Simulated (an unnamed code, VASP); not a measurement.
In2SbN: VASP beside the unnamed code

```xyz
4
Lattice="3.6817 0.0000 0.0000 0.0000 3.6817 0.0000 0.0000 0.0000 7.1734" Properties=species:S:1:pos:R:3 pbc="T T T"
In    0.0000    1.8408    2.3543
In    1.8408    0.0000    4.8191
Sb    0.0000    0.0000    0.0000
N     1.8408    1.8408    3.5867
```

Change from the starting cell: species swapped into the AlInSb2 type (P-4m2, No. 115).

Alike in both runs: functional PBE; k mesh 4 × 4 × 4; occupations gaussian, width 0.1 eV; no spin polarisation.

The unnamed code relaxed the structure, and its values are those at the end. VASP's run is a single point on that final structure, the one shown.

```csv
,VASP,unnamed code
version,VASP 6.6.1,unnamed code
potentials or method,"VASP PAW PBE potentials, release 64 (In_d, Sb, N)","scalar-relativistic, plane waves, PAW"
plane-wave cutoff (eV),520,420
valence electrons in the cell,36,46
```

VASP gave:

```
gap on the k mesh at the Fermi level (eV) : none
pressure (GPa)                            : 0.1
rms of the force components (eV/Å)        : 0.002
```

Q: Estimate the unnamed code's values.

A: gap on the k mesh at the Fermi level (eV): none; pressure (GPa): 0.0; rms of the force components (eV/Å): 0.005.

A gap of «none» marks a metal or a gap that the smearing closes. VASP's potentials hold 36 valence electrons a cell and the unnamed code's 46, so a difference there can come from the potentials and not from the codes.

The k mesh is coarse, so the values compare programs but aren't converged. Neither program's run includes spin-orbit coupling.

Cost of the runs:

- unnamed code: 153 s of wall time on 1 thread of an Intel Xeon at 2.5 GHz (Skylake/Cascade Lake), started by `dft run input.yaml --threads 1 --pin off --max-ram 2560MiB --backend cpu --events-out ev --progress --plain --runs-dir out`.

Each time is that of a single run on a shared host, so it is rough. The unnamed code's time covers its whole relaxation, of 14 steps. The unnamed code was a development build. These times show the scale of the cost.
